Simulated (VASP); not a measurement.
LaZn5, 6 atoms in the cell. The structure is hexagonal, space group P6/mmm (No. 191). Conventional cell: a = 5.676 Å, b = 5.676 Å, c = 4.421 Å, α = 90.00°, β = 90.00°, γ = 120.00°. La (site symmetry 6/mmm) has 18 Zn at 3.28 to 3.60 Å and 2 La at 4.42 Å within 4.5 Å. Zn (site symmetry -6m2) has 9 Zn at 2.75 to 3.28 Å and 3 La at 3.28 Å within 3.6 Å. Within 3.6 Å of Zn (site symmetry mmm) lie 8 Zn at 2.75 to 2.84 Å and 4 La at 3.60 Å. 

| Item | Value |
| --- | --- |
| Program | VASP 6.6.1 |
| Task | single point |
| Functional | PBEsol |
| Potentials or basis | VASP PAW PBE potentials, release 64 (La, Zn) |
| Cutoff | 520 eV |
| k mesh | 5 × 5 × 6 |
| Occupations | methfessel-paxton, width 0.1 eV |
| Spin | no spin polarisation |
| Dipole correction | no |
| Further INCAR settings | ALGO = Normal; EDIFF = 1e-06; NBANDS = 44 |

Potentials or basis: VASP PAW PBE potentials, release 64 (La, Zn).

The run is started by

```console
$ cat potpaw_PBE.64/La/POTCAR potpaw_PBE.64/Zn/POTCAR > POTCAR
$ mpirun -np 1 vasp_std > vasp.out
```

Hardware: 1 thread of Intel(R) Xeon(R) 6975P-C (Granite Rapids), on a shared host.

Question: How long does it take, and how much memory?

Answer: Run time: 3 min on 1 thread of Intel(R) Xeon(R) 6975P-C (Granite Rapids) (shared host), peak memory 0.3 GiB. Counts: scf iterations 16, k points 20.
